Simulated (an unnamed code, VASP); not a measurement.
## Zr3Ag: VASP beside the unnamed code

INCAR

```
PREC     = Accurate       # precision mode
ENCUT    = 520            # plane-wave cutoff, eV
EDIFF    = 1E-6           # SCF threshold, eV
ISMEAR   = -1             # smearing method
SIGMA    = 0.05           # smearing width, eV
LREAL    = F              # projectors in reciprocal space
LASPH    = T              # aspherical terms in the spheres
NELM     = 60             # most SCF steps
ALGO     = Normal         # electronic algorithm
ISIF     = 2              # what is computed and relaxed
LWAVE    = F              # write WAVECAR
LCHARG   = F              # write CHGCAR
GGA      = CA             # functional
NBANDS   = 32             # bands
```

The input KPOINTS:

```
regular mesh
0
Gamma
  7 7 8
```

Contents of POSCAR:

```
Zr3Ag
1.0
    4.5660000000      0.0000000000      0.0000000000
    0.0000000000      4.5660000000      0.0000000000
    0.0000000000      0.0000000000      3.9062800000
Zr Ag
3 1
Direct
    0.5000000000      0.5000000000      0.0000000000
    0.0000000000      0.5000000000      0.5000000000
    0.5000000000      0.0000000000      0.5000000000
    0.0000000000      0.0000000000      0.0000000000
```

Input for the unnamed code:

```yaml
crystal:
  lattice:
    - [4.566, 0.0, 0.0]
    - [0.0, 4.566, 0.0]
    - [0.0, 0.0, 3.90628]
  atoms:
    - { symbol: Zr, position: [0.5, 0.5, 0.0] }
    - { symbol: Zr, position: [0.0, 0.5, 0.5] }
    - { symbol: Zr, position: [0.5, 0.0, 0.5] }
    - { symbol: Ag, position: [0.0, 0.0, 0.0] }
kpoints:
  mp_grid: { grid: [7, 7, 8] }
  band_path:
    path:
      - [0.0, 0.0, 0.0]
      - [0.0, 0.5, 0.0]
      - [0.5, 0.5, 0.0]
      - [0.0, 0.0, 0.0]
      - [0.0, 0.0, 0.5]
      - [0.0, 0.5, 0.5]
      - [0.5, 0.5, 0.5]
      - [0.0, 0.0, 0.5]
      - [0.0, 0.5, 0.0]
    npoints: 5
scf:
  occupations: { method: fermi_dirac, width: 0.05 }
hamiltonian:
  xc: lda
  pseudopotentials: { kind: all_electron, lapw: { basis_error: 0.001 } }
output:
  forces: true
  stress: true
  eigenvalues: true
```

Change from the starting cell: zz strain of -2 %.

Alike in both runs: task single point; functional LDA; k mesh 7 × 7 × 8; occupations fermi-dirac, width 0.05 eV; no spin polarisation.

|  | VASP | unnamed code |
| --- | --- | --- |
| version | VASP 6.6.1 | unnamed code |
| potentials or method | VASP PAW LDA potentials, release 64 (Zr_sv, Ag), cutoff 520 eV | all-electron LAPW, scalar-relativistic |

|  | VASP | unnamed code | unnamed code less VASP |
| --- | --- | --- | --- |
| pressure (GPa) | -2.9 | -3.0 | -0.13 |
| traceless stress, the component that is largest in VASP (GPa) | 1.03 | 1.06 | +0.030 |

LDA's correlation is that of Perdew and Zunger in VASP and of Perdew and Wang (1992) in the unnamed code. The unnamed code ran all-electron here, and VASP with PAW potentials.

Cost of the runs:

|  | VASP | unnamed code |
| --- | --- | --- |
| wall time | not given | 43 s |
| run on | 1 core | 1 thread |
| processor | AMD EPYC 7R43 (Zen 3) | Intel Xeon 6975P-C (Granite Rapids) |
| launch command | `mpirun -np 1 vasp_std > vasp.out` | `dft run input.yaml --threads 1 --pin off --max-ram 4096MiB --backend cpu --events-out ev --progress --plain --runs-dir out` |

Each run was timed once on a host shared with other jobs, which can slow it. A run may also have computed things that aren't shown. The unnamed code was a development build.
